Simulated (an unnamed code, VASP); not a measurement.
# One calculation of SiW6, two programs

```
W Si
1.0
     4.46825    0.00000    0.00000
    -2.23413    3.86962    0.00000
     0.00000    0.00000   21.72591
W Si
6 1
Direct
  0.66667 0.33333 0.18411
  0.33333 0.66667 0.22609
  0.00000 0.00000 0.26807
  0.66667 0.33333 0.30709
  0.33333 0.66667 0.34670
  0.00000 0.00000 0.38322
  0.44444 0.22222 0.51210
```

Alike in both runs: task single point; functional PBE; dispersion D3(BJ); k mesh 6 × 6 × 1; occupations gaussian, width 0.1 eV; no spin polarisation.

|  | VASP | unnamed code |
| --- | --- | --- |
| version | VASP 6.6.1 | unnamed code |
| potentials or method | VASP PAW PBE potentials, release 64 (W_sv, Si) | scalar-relativistic, plane waves, PAW |
| plane-wave cutoff (eV) | 520 | 420 |
| valence electrons in the cell | 88 | 88 |

```csv
,VASP,unnamed code,unnamed code less VASP
gap on the k mesh at the Fermi level (eV),none,none,-
rms of the force components (eV/Å),0.852,0.843,-0.0096
```

Atom by atom the forces differ by 0.021 eV/Å (rms over components). A gap of «none» marks a metal or a gap that the smearing closes. The unnamed code's warnings: dispersion switch in reach, vacuum below fermi.

Neither program's run includes spin-orbit coupling.

Time and hardware:

- unnamed code: 80 s of wall time on 1 thread of an Arm Neoverse N1, started by `dft run input.yaml --threads 1 --pin off --max-ram 3072MiB --backend cpu --events-out ev --progress --plain --runs-dir out`.

Each time is that of a single run on a shared host, so it is rough. A run may also have computed things that aren't shown. The unnamed code was a development build.
